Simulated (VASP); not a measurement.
Runs of VASP 6.6.1 on AgCl. The structure is that of space group Cmcm (No. 63), or close to it. The cells are those of the table. 

```csv
task,cell,gap on the mesh (eV),pressure (GPa),largest force (eV/Å)
electric field gradients,"a = 5.844, b = 5.844, c = 3.911 Å, angles 90.0, 90.0, 142.8°, 4 atoms",0.49,2.1,0.01
single point,"a = 5.863, b = 5.863, c = 3.885 Å, angles 90.0, 90.0, 142.8°, 4 atoms",0.48,(b),0.02
single point,"a = 5.863, b = 5.863, c = 4.003 Å, angles 90.0, 90.0, 142.8°, 4 atoms",0.50,0.4,0.02
single point,"a = 5.863, b = 5.863, c = 3.806 Å, angles 90.0, 90.0, 142.8°, 4 atoms",0.48,(a),0.05
electric field gradients,"a = 5.902, b = 5.902, c = 3.950 Å, angles 90.0, 90.0, 142.8°, 4 atoms",0.49,0.5,0.02
```

Alike in all rows: level PBE; potentials or basis VASP PAW PBE potentials, release 64 (Ag, Cl); no spin polarisation; k mesh 9 × 9 × 8; cutoff (eV) 520; smearing fermi-dirac 0.03 eV.

**Question.** Estimate the missing entries.

**Answer.** (a) 3.6; (b) 2.2.

Caveats: semilocal functionals underestimate gaps, and a narrow one can read as zero; the cell stands under pressure (at least some runs).

A k mesh can miss the band edges, and the runs leave out spin-orbit coupling on Ag.

Time and hardware: 5 timed runs behind this (inputs of 4 atoms) took 2.6 to 3.1 min of wall time each (median 2.8 min), on one MPI rank of Intel Xeon Platinum 8488C (Sapphire Rapids) or Intel Xeon Platinum 8559C (Emerald Rapids). Launch command: `mpirun -np 1 vasp_std > vasp.out`. The hosts were shared with other jobs.
